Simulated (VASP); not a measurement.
# W (Im-3m) in VASP: a series of runs

Runs on W. Level: PBE. Tasks: single point.

Program: VASP 6.6.1. These are calculated values, not measurements. Logs are shortened: lines on timing, memory, paths and dates and some standing lists are left out, and cuts for length are marked.

## (1) The cell of the first run

It takes space group Im-3m (No. 229, cubic). The conventional cell has a = 3.078 Å, b = 3.078 Å, c = 3.078 Å, α = 90.00°, β = 90.00°, γ = 90.00°. W (site symmetry m-3m) has 14 W at 2.67 to 3.08 Å within 3.5 Å.

## (2) Single point, PBE

The input, INCAR:

```
PREC     = Accurate       # precision mode
ENCUT    = 500            # plane-wave cutoff, eV
EDIFF    = 1E-6           # SCF threshold, eV
ISMEAR   = 1              # smearing method
SIGMA    = 0.1            # smearing width, eV
LREAL    = False          # projectors in reciprocal space
LASPH    = True           # aspherical terms in the spheres
NELM     = 120            # most SCF steps
ALGO     = Normal         # electronic algorithm
ISIF     = 2              # what is computed and relaxed
LWAVE    = False          # write WAVECAR
LCHARG   = False          # write CHGCAR
GGA      = PE             # functional
NBANDS   = 13             # bands
GGA_COMPAT= False
```

The input, KPOINTS:

```
Automatic mesh
0
Gamma
  12 12 12
```

The input, POSCAR:

```
W
1.0
   -1.5389710662      1.5389710662      1.5389710662
    1.5389710662     -1.5389710662      1.5389710662
    1.5389710662      1.5389710662     -1.5389710662
W
1
Direct
    0.0000000000      0.0000000000      0.0000000000
```

Potentials or basis: VASP PAW PBE potentials, release 64 (W_sv).

The run is started by

```bash
> cat potpaw_PBE.64/W_sv/POTCAR > POTCAR
> mpirun -np 1 vasp_std > vasp.out
```

OUTCAR:

```text
PREC = Accurate
   ENCUT = 500
   EDIFF = 1E-6
   ISMEAR = 1
   LREAL = False
   LASPH = True
   NELM = 120
   ISIF = 2
   GGA = PE

 ion  position               nearest neighbor table
   1  0.000  0.000  0.000-

  LATTYP: Found a body centered cubic cell.
 ALAT       =     3.0779421324

  Lattice vectors:

 A1 = (  -1.5389710662,   1.5389710662,   1.5389710662)
 A2 = (   1.5389710662,  -1.5389710662,   1.5389710662)
 A3 = (   1.5389710662,   1.5389710662,  -1.5389710662)

Analysis of symmetry for initial positions (statically):
=====================================================================
 Subroutine PRICEL returns:
 Original cell was already a primitive cell.

 Routine SETGRP: Setting up the symmetry group for a
 body centered cubic supercell.

 Subroutine GETGRP returns: Found 48 space group operations
 (whereof 48 operations were pure point group operations)
 out of a pool of 48 trial point group operations.

The static configuration has the point symmetry O_h .

Analysis of symmetry for dynamics (positions and initial velocities):
=====================================================================
 Subroutine PRICEL returns:
 Original cell was already a primitive cell.

 Routine SETGRP: Setting up the symmetry group for a
 body centered cubic supercell.

 Subroutine GETGRP returns: Found 48 space group operations
 (whereof 48 operations were pure point group operations)
 out of a pool of 48 trial point group operations.

The dynamic configuration has the point symmetry O_h .

 Subroutine INISYM returns: Found 48 space group operations
 (whereof 48 operations are pure point group operations),
 and found     1 'primitive' translations

----------------------------------------------------------------------------------------

                                     Primitive cell

  volume of cell :      14.5798

  direct lattice vectors                    reciprocal lattice vectors
    -1.538971066  1.538971066  1.538971066     0.000000000  0.324892398  0.324892398
     1.538971066 -1.538971066  1.538971066     0.324892398  0.000000000  0.324892398
     1.538971066  1.538971066 -1.538971066     0.324892398  0.324892398  0.000000000

  length of vectors
     2.665576078  2.665576078  2.665576078     0.459467235  0.459467235  0.459467235

  position of ions in fractional coordinates (direct lattice)
     0.000000000  0.000000000  0.000000000

  ion indices of the primitive-cell ions
   primitive index   ion index
                 1           1

----------------------------------------------------------------------------------------

 KPOINTS: Automatic mesh

Automatic generation of k-mesh.
 Grid dimensions read from file:
 generate k-points for:   12   12   12

 Generating k-lattice:

  Cartesian coordinates                     Fractional coordinates (reciprocal lattice)
     0.000000000  0.027074366  0.027074366     0.083333333  0.000000000  0.000000000
     0.027074366  0.000000000  0.027074366     0.000000000  0.083333333  0.000000000
     0.027074366  0.027074366  0.000000000     0.000000000  0.000000000  0.083333333

  Length of vectors
     0.038288936  0.038288936  0.038288936

  Shift w.r.t. Gamma in fractional coordinates (k-lattice)
     0.000000000  0.000000000  0.000000000

 Subroutine IBZKPT returns following result:
 ===========================================

 Found     72 irreducible k-points:

 Following reciprocal coordinates:
            Coordinates               Weight
  0.000000  0.000000  0.000000      1.000000
  0.083333  0.000000  0.000000     12.000000
  0.166667  0.000000  0.000000     12.000000
  0.250000  0.000000  0.000000     12.000000
  0.333333  0.000000  0.000000     12.000000
  0.416667  0.000000  0.000000     12.000000
[... 16 lines left out ...]
  0.333333  0.083333  0.083333     24.000000
  0.416667  0.083333  0.083333     12.000000
 [... further k-points ...]
   k-points           NKPTS =     72   k-points in BZ     NKDIM =     72   number of bands    NBANDS=     13
   number of dos      NEDOS =    301   number of ions     NIONS =      1
   total plane-waves  NPLWV =   8000
   dimension x,y,z NGX =    20 NGY =   20 NGZ =   20
   dimension x,y,z NGXF=    40 NGYF=   40 NGZF=   40
   ions per type =               1
   NGX,Y,Z   is equivalent  to a cutoff of  12.47, 12.47, 12.47 a.u.
   NGXF,Y,Z  is equivalent  to a cutoff of  24.95, 24.95, 24.95 a.u.
 SYSTEM =  unknown system
   PREC   = accura    normal or accurate (medium, high low for compatibility)
   ISTART =      0    job   : 0-new  1-cont  2-samecut
   ICHARG =      2    charge: 1-file 2-atom 10-const
   ISPIN  =      1    spin polarized calculation?
   LNONCOLLINEAR =      F non collinear calculations
   LSORBIT =      F    spin-orbit coupling
   LASPH  =      T    aspherical Exc in radial PAW
   ENCUT  =  500.0 eV  36.75 Ry    6.06 a.u.   4.86  4.86  4.86*2*pi/ulx,y,z
   NELM   =    120;   NELMIN=  2; NELMDL= -5     # of ELM steps
   EDIFF  = 0.1E-05   stopping-criterion for ELM
   LREAL  =      F    real-space projection
   EDIFFG = 0.1E-04   stopping-criterion for IOM
   NSW    =      0    number of steps for IOM
   IBRION =     -1    ionic relax: 0-MD 1-quasi-New 2-CG
   NFREE  =      0    steps in history (QN), initial steepest desc. (CG)
   ISIF   =      2    stress and relaxation
   ISYM   =      2    0-nonsym 1-usesym 2-fastsym
   POTIM  = 0.5000    time-step for ionic-motion
   TEBEG  =    0.0;   TEEND  =   0.0 temperature during run
   PSTRESS=    0.0 pullay stress
   NELECT =      14.0000    total number of electrons
   NUPDOWN=      -1.0000    fix difference up-down
   EMIN   =  10.00;   EMAX   =-10.00  energy-range for DOS
   EFERMI =   0.00;   METHOD = LEGACY
   ISMEAR =     1;   SIGMA  =   0.10  broadening in eV -4-tet -1-fermi 0-gaus
   EFERMI_NEDOS =   21; number of points for ismear=-14 and -15
   IALGO  =     38    algorithm
   IMIX   =      4    mixing-type and parameters
     AMIX     =   0.40;   BMIX     =  1.00
     AMIX_MAG =   1.60;   BMIX_MAG =  1.00
  volume/ion in A,a.u.               =      14.58        98.39
  Fermi-wavevector in a.u.,A,eV,Ry     =   1.615104  3.052103 35.491609  2.608560
  Thomas-Fermi vector in A             =   2.709905
   LORBIT       =      0    0 simple, 1 ext, 2 COOP (PROOUT), +10 PAW based schemes
   GGA     = PE    functional components
   LHFCALC =     F    Hartree Fock is set to
   AEXX    =    0.0000 exact exchange contribution
   IVDW    =     0    specifies the selected vdW correction
   LEPSILON=     F    determine dielectric tensor
   LRPA    =     F    only Hartree local field effects (RPA)
 non-spin polarized calculation
 Methfessel and Paxton  Order N= 1 SIGMA  =   0.10
  energy-cutoff  :      500.00
  volume of cell :       14.58
 maximum number of plane-waves:       380
   NGX =  9   NGY =  9   NGZ =  9

 number of electron      13.9999995 magnetization

 Free energy of the ion-electron system (eV)
  ---------------------------------------------------
  ext. energy  EPLUGINS =         0.00000000
  ---------------------------------------------------
  free energy    TOTEN  =       -12.77798278 eV

  energy without entropy =      -12.77777239  energy(sigma->0) =      -12.77791265

 E-fermi :  12.7193     XC(G=0): -14.1178

 val. band max:       12.7136264811   @ k =   0.4167   0.0000   0.0000
 cond. band min:      12.7484780004   @ k =   0.1667   0.0000   0.0000
 fundamental gap:      0.0348515193
 Fermi energy:        12.7193126989

 k-point     1 :       0.0000    0.0000    0.0000
  band No.  band energies     occupation
      1     -61.3691      2.00000
      2     -24.7869      2.00000
      3     -24.7869      2.00000
      4     -24.7869      2.00000
      5       2.6033      2.00000
      6      11.3260      2.00000
      7      11.3260      2.00000
      8      11.3260      2.00000
      9      15.1633      0.00000
     10      15.1633      0.00000
     11      27.3902      0.00000
     12      27.3902      0.00000
     13      27.3902      0.00000

 k-point     2 :       0.0833    0.0000    0.0000
  band No.  band energies     occupation
      1     -61.3563      2.00000
      2     -24.9114      2.00000
      3     -24.8248      2.00000
      4     -24.7878      2.00000
      5       2.9736      2.00000
      6      11.0966      2.00000
      7      11.2650      2.00000
      8      11.6885      2.00000
      9      14.8082      0.00000
     10      15.1636      0.00000
     11      27.7120      0.00000
     12      28.0151      0.00000
     13      28.3342      0.00000

 k-point     3 :       0.1667    0.0000    0.0000
  band No.  band energies     occupation
      1     -61.3210      2.00000
      2     -25.2422      2.00000
      3     -24.9272      2.00000
      4     -24.7903      2.00000
      5       3.9701      2.00000
      6      10.5246      2.00000
      7      10.9764      2.00000
      8      12.7485      0.52887
      9      14.3658     -0.00000
     10      15.2067      0.00000
     11      28.3094      0.00000
     12      29.7664      0.00000
     13      30.2605      0.00000

 k-point     4 :       0.2500    0.0000    0.0000
  band No.  band energies     occupation
      1     -61.2725      2.00000
      2     -25.6737      2.00000
      3     -25.0641      2.00000
      4     -24.7938      2.00000
      5       5.1842      2.00000
      6       9.8421      2.00000
      7      10.6709      2.00000
      8      14.4186     -0.00000
      9      14.4820     -0.00000
     10      15.3706      0.00000
     11      27.9287      0.00000
     12      30.3924      0.00000
     13      32.3848      0.00000

 k-point     5 :       0.3333    0.0000    0.0000
  band No.  band energies     occupation
      1     -61.2238      2.00000
      2     -26.0848      2.00000
      3     -25.1980      2.00000
      4     -24.7974      2.00000
      5       5.8815      2.00000
      6       9.2427      2.00000
      7      11.2365      2.00000
      8      14.9345      0.00000
      9      15.6804      0.00000
     10      16.5178      0.00000
     11      26.3777      0.00000
     12      28.2250      0.00000
     13      35.5897      0.00000
[... 257 lines left out ...]
 k-point    22 :       0.2500    0.0833    0.0833
  band No.  band energies     occupation
      1     -61.2148      2.00000
      2     -26.0940      2.00000
      3     -25.2144      2.00000
      4     -24.9027      2.00000
      5       6.6377      2.00000
      6       9.1080      2.00000
      7      10.2932      2.00000
      8      15.0812      0.00000
      9      15.7761      0.00000
     10      18.0769      0.00000
     11      27.1722      0.00000
     12      27.7347      0.00000
     13      31.8242      0.00000

 k-point    23 :       0.3333    0.0833    0.0833
  band No.  band energies     occupation
      1     -61.1830      2.00000
      2     -26.2971      2.00000
      3     -25.3575      2.00000
      4     -24.9125      2.00000
      5       6.6735      2.00000
      6       8.7920      2.00000
      7      11.7389      2.00000
      8      15.3618      0.00000
      9      16.1145      0.00000
     10      20.1033      0.00000
     11      25.0416      0.00000
     12      25.7763      0.00000
     13      30.5954      0.00000

 k-point    24 :       0.4167    0.0833    0.0833
  band No.  band energies     occupation
      1     -61.1713      2.00000
      2     -26.3688      2.00000
      3     -25.4111      2.00000
      4     -24.9161      2.00000
      5       6.5995      2.00000
      6       8.6850      2.00000
      7      12.6420      1.96547
      8      15.3945      0.00000
      9      16.2560      0.00000
     10      21.0100      0.00000
     11      23.8574      0.00000
     12      25.2490      0.00000
     13      30.1157      0.00000

 [... further k-points ...]

------------------------ aborting loop because EDIFF is reached ----------------------------------------

  FORCE on cell =-STRESS in cart. coord.  units (eV):
  Direction    XX          YY          ZZ          XY          YZ          ZX
  --------------------------------------------------------------------------------------
  -------------------------------------------------------------------------------------
  Total        3.4857001      3.4857001      3.4857001     -0.0000000     -0.0000000     -0.0000000
  in kB      383.0445125    383.0445125    383.0445125     -0.0000000     -0.0000000     -0.0000000
  external PRESSURE =     383.0445125 kB  Pullay stress =       0.0000000 kB

 VOLUME and BASIS-vectors are now :
 -----------------------------------------------------------------------------
  energy-cutoff  :      500.00
  volume of cell :       14.58
      direct lattice vectors                 reciprocal lattice vectors
    -1.538971066  1.538971066  1.538971066     0.000000000  0.324892398  0.324892398
     1.538971066 -1.538971066  1.538971066     0.324892398  0.000000000  0.324892398
     1.538971066  1.538971066 -1.538971066     0.324892398  0.324892398  0.000000000

 POSITION                                       TOTAL-FORCE (eV/Angst)
 -----------------------------------------------------------------------------------
      0.00000      0.00000      0.00000         0.000000     -0.000000      0.000000
 -----------------------------------------------------------------------------------
    total drift:                                0.000000      0.000000      0.000000

  FREE ENERGIE OF THE ION-ELECTRON SYSTEM (eV)
  ---------------------------------------------------
  free  energy   TOTEN  =       -12.7779827807 eV

  energy  without entropy=      -12.7777723862  energy(sigma->0) =      -12.77791265
```

It took 16 s on 1 thread of Intel Xeon 8259CL, shared host; peak memory 0.13 GiB.

What came out:

| Quantity | Value |
| --- | --- |
| Free energy | -12.7780 eV |
| Pressure | 38.3 GPa |
| Band gap on the k mesh | zero (bands 7 and 8 overlap by 7.19 eV) |

Levels at points of the mesh, in eV from the Fermi level:
```
           k point  band 5  band 6  band 7  band 8  band 9  band 10
(0.00, 0.00, 0.00)  -10.12   -1.39   -1.39   -1.39    2.44     2.44
(0.50, 0.00, 0.00)   -6.87   -4.01    0.99    2.40    3.49     6.93
(0.50, 0.50, 0.50)   -6.57   -6.57    5.79    5.79    5.79     8.94
```

Caveat: the cell stands under pressure; spin-orbit coupling is left out, which moves the levels of the heavy elements.

## (3) Single point, PBE

This run uses another cell than the first one, of 15.21 Å³/atom.

The input, INCAR:

```
  ALGO = Normal
  EDIFF = 1E-6
  ENCUT = 500
  GGA = PE
  GGA_COMPAT = False
  ISIF = 2
  ISMEAR = 1
  LASPH = True
  LCHARG = True
  LELF = True
  LREAL = False
  LVHAR = True
  LWAVE = False
  NBANDS = 13
  NELM = 120
  PREC = Accurate
  SIGMA = 0.1
```

The input, KPOINTS:

```
k-points
0
Gamma
  12 12 12
```

The input, POSCAR:

```
W
1.0
   -1.5609593379      1.5609593379      1.5609593379
    1.5609593379     -1.5609593379      1.5609593379
    1.5609593379      1.5609593379     -1.5609593379
W
1
Direct
    0.0000000000      0.0000000000      0.0000000000
```

Potentials or basis: VASP PAW PBE potentials, release 64 (W_sv).

The run is started by

```bash
> cat potpaw_PBE.64/W_sv/POTCAR > POTCAR
> mpirun -np 1 vasp_std > vasp.out
```

Wall time 16 s (1 thread of Intel Xeon 8259CL, shared host); peak memory 0.13 GiB.

It converged, with:

- Free energy: -12.8944 eV
- Pressure: 20.8 GPa
- Band gap on the k mesh: zero (bands 7 and 8 overlap by 6.77 eV)

Levels at points of the mesh, in eV from the Fermi level:
```
           k point  band 4  band 5  band 6  band 7  band 8  band 9  band 10  band 11
(0.00, 0.00, 0.00)  -37.57   -9.81   -1.24   -1.24   -1.24    2.41     2.41    14.66
(0.50, 0.00, 0.00)  -37.58   -6.50   -3.72    0.88    2.34    3.37     6.59    11.64
(0.50, 0.50, 0.50)  -38.60   -6.12   -6.12    5.53    5.53    5.53     8.64     8.64
```

Caveat: the cell stands under pressure; spin-orbit coupling is left out, which moves the levels of the heavy elements.

The gap in the log of VASP goes by the Fermi energy; the results here count the filled bands.